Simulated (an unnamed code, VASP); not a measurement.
## Two plane-wave programs on C

Contents of INCAR:

```
SYSTEM = C
PREC = Accurate
ENCUT = 600
EDIFF = 1E-6
ISMEAR = 0
SIGMA = 0.01
LREAL = .FALSE.
LASPH = .TRUE.
NELM = 120
ALGO = Normal
ISIF = 2
LWAVE = .FALSE.
LCHARG = .TRUE.
GGA = PS
LELF = .TRUE.
LVHAR = .TRUE.
NBANDS = 11
GGA_COMPAT = .FALSE.
```

KPOINTS

```
regular mesh
0
G
  9 9 9
  0 0 0
```

The input POSCAR:

```
C
1.0
    0.0198519884      1.7700320685      1.7700320685
    1.7700320685      0.0198519884      1.7700320685
    1.7700320685      1.7700320685      0.0198519884
C
2
Direct
    0.0001920955      0.0001920955      0.0001920955
    0.2498079045      0.2498079045      0.2498079045
```

Input for the unnamed code:

```yaml
crystal:
  lattice:
    - [0.0198519884, 1.7700320685, 1.7700320685]
    - [1.7700320685, 0.0198519884, 1.7700320685]
    - [1.7700320685, 1.7700320685, 0.0198519884]
  atoms:
    - { symbol: C, position: [0.0001920955, 0.0001920955, 0.0001920955] }
    - { symbol: C, position: [0.2498079045, 0.2498079045, 0.2498079045] }
basis:
  ecutwfc: 600.0
kpoints:
  mp_grid: { grid: [9, 9, 9] }
  band_path:
    path:
      - [0.0, 0.0, 0.0]
      - [0.0, 0.0, 0.0]
      - [0.3716476751, 0.3716476751, 0.0]
      - [0.0, 0.3716476751, 0.3716476751]
      - [0.5, 0.5, 0.5]
      - [0.0, 0.0, 0.5]
      - [-0.0023635735, 0.0023635735, 0.0]
      - [0.0023635735, -0.0023635735, 0.0]
      - [-0.0023635735, 0.0023635735, 0.0]
      - [0.0023635735, -0.0023635735, 0.0]
    npoints: 1
hamiltonian:
  xc: pbesol
  pseudopotentials: { kind: paw, paw: { folder: soft_1 } }
scf:
  occupations: { method: fixed }
  n_extra_bands: 5
output:
  forces: true
  stress: true
  eigenvalues: true
```

Alike in both runs: task single point; functional PBEsol; k mesh 9 × 9 × 9; no spin polarisation.

|  | VASP | unnamed code |
| --- | --- | --- |
| version | VASP 6.6.1 | unnamed code |
| potentials or method | VASP PAW PBE potentials, release 64 (C) | scalar-relativistic, plane waves, PAW |
| plane-wave cutoff (eV) | 600 | 600 |
| occupations | gaussian, width 0.01 eV | fixed |
| valence electrons in the cell | 8 | 8 |

```tsv
	VASP	unnamed code	unnamed code less VASP
gap on the k mesh at the Fermi level (eV)	4.09	4.10	+0.007
least direct gap on the mesh (eV)	5.29	5.29	+0.002
pressure (GPa)	14.2	13.7	-0.57
traceless stress, the component that is largest in VASP (GPa)	-6.87	-6.83	+0.041
```

VASP's potentials were made for PBE, not for PBEsol, and the unnamed code warns of the same on its side.

Cost of the runs:

|  | unnamed code | VASP |
| --- | --- | --- |
| wall time | 0.33 s | not given |
| run on | 4 threads | 1 core |
| processor | Intel Xeon 6975P-C (Granite Rapids) | Intel Xeon 8259CL |
| launch command | `dft run input.yaml --threads 4 --pin off --max-ram 10240MiB --backend cpu --events-out ev --progress --plain --runs-dir out` | `mpirun -np 1 vasp_std > vasp.out` |

Each time is that of a single run on a shared host, so it is rough. A time includes anything else that the run computed. The unnamed code was a development build. These times show the scale of the cost.
